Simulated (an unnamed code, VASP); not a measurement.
GaAs in VASP and in the unnamed code

```
CELL_PARAMETERS angstrom
0.00000 2.87509 2.87509
2.87509 0.00000 2.87509
2.87509 2.87509 0.00000
ATOMIC_POSITIONS crystal
Ga 0.00000 0.00000 0.00000
As 0.25000 0.25000 0.25000
```

Alike in both runs: task single point; functional PBE; k mesh 4 × 4 × 4; occupations tetrahedron; no spin polarisation; Hubbard terms Ga d U = 5.0 eV.

|  | VASP | unnamed code |
| --- | --- | --- |
| version | VASP 6.6.1 | unnamed code |
| potentials or method | VASP PAW PBE potentials, release 64 (Ga_d, As_d) | scalar-relativistic, plane waves, PAW |
| plane-wave cutoff (eV) | 510 | 420 |
| valence electrons in the cell | 28 | 28 |

```csv
,VASP,unnamed code,unnamed code less VASP
gap on the k mesh at the Fermi level (eV),0.30,0.13,-0.162
least direct gap on the mesh (eV),0.30,0.13,-0.162
pressure (GPa),-1.8,0.1,+1.93
```

The programs project onto different local orbitals, so the same U acts differently, and such runs can settle in different states. The unnamed code's warnings: band table not solved further, tetrahedron derivatives may miss energy slope.

The k mesh is coarse, so the values compare programs but aren't converged.

Cost of the runs:

- unnamed code: 2.2 s of wall time on 1 thread (processor not recorded), started by `dft run input.yaml --threads 1 --pin off --max-ram 1331MiB --backend cpu --events-out ev --progress --plain --runs-dir out`.

Each time is that of a single run on a host shared with other jobs, which can slow it. A run may also have computed things that aren't shown. The unnamed code was a development build.
